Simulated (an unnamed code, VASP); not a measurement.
Two plane-wave programs on Zr5C2

```xyz
7
Lattice="5.1995 0.0000 0.0000 -2.5997 4.5029 0.0000 0.0000 0.0000 5.5724" Properties=species:S:1:pos:R:3 pbc="T T T"
Zr    2.5997    0.0000    0.0000
Zr   -1.2999    2.2514    0.0000
Zr    1.2999    2.2514    0.0000
Zr    0.0000    3.0019    2.7862
Zr    2.5997    1.5010    2.7862
C     0.0000    0.0000    3.9846
C     0.0000    0.0000    1.5878
```

Alike in both runs: task relaxation of cell and atoms; functional PBE; k mesh 6 × 6 × 4; occupations gaussian, width 0.1 eV; no spin polarisation.

|  | VASP | unnamed code |
| --- | --- | --- |
| version | VASP 6.6.1 | unnamed code |
| potentials or method | VASP PAW PBE potentials, release 64 (Zr_sv, C) | scalar-relativistic, plane waves, PAW |
| plane-wave cutoff (eV) | 600 | 420 |
| valence electrons in the cell | 68 | 68 |

|  | VASP | unnamed code | unnamed code less VASP |
| --- | --- | --- | --- |
| gap on the k mesh at the Fermi level, each at its own relaxed structure (eV) | none | none | - |
| relaxed volume (Å³/atom) | 20.09 | 20.02 | -0.074 |
| relaxed length of the cell vector where the two differ most in proportion (Å) | 5.632 | 5.612 | -0.0206 |

A gap of «none» marks a metal or a gap that the smearing closes.

Cost of the runs:

|  | VASP | unnamed code |
| --- | --- | --- |
| wall time | not given | 50 s |
| run on | 1 core | 1 thread |
| processor | Intel Xeon Platinum 8488C (Sapphire Rapids) | AMD EPYC 7R43 (Zen 3) |
| launch command | `mpirun -np 1 vasp_std > vasp.out` | `dft run input.yaml --threads 1 --pin off --max-ram 2560MiB --backend cpu --events-out ev --progress --plain --runs-dir out` |

Each time is that of a single run on a host shared with other jobs, which can slow it. The unnamed code's time covers its whole relaxation, of 10 steps. The unnamed code was a development build. These times show the scale of the cost.
